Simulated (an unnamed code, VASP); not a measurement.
Two plane-wave programs on Mo

```xyz
1
Lattice="-1.5663 1.5663 1.5663 1.5663 -1.5663 1.5663 1.5663 1.5663 -1.5663" Properties=species:S:1:pos:R:3 pbc="T T T"
Mo    0.0000    0.0000    0.0000
```

Alike in both runs: functional PBE; dispersion D3(BJ); k mesh 8 × 8 × 8; occupations gaussian, width 0.1 eV; no spin polarisation.

The unnamed code relaxed the structure, and its values are those at the end. VASP's run is a single point on that final structure, the one shown.

|  | VASP | unnamed code |
| --- | --- | --- |
| version | VASP 6.6.1 | unnamed code |
| potentials or method | VASP PAW PBE potentials, release 64 (Mo_sv) | scalar-relativistic, plane waves, PAW |
| plane-wave cutoff (eV) | 500 | 420 |
| valence electrons in the cell | 14 | 14 |

The unnamed code gave:

| Quantity | Value |
| --- | --- |
| gap on the k mesh at the Fermi level (eV) | none |
| pressure (GPa) | 0.0 |

Estimate VASP's values.

gap on the k mesh at the Fermi level (eV): none; pressure (GPa): 0.6.

A gap of «none» marks a metal or a gap that the smearing closes.
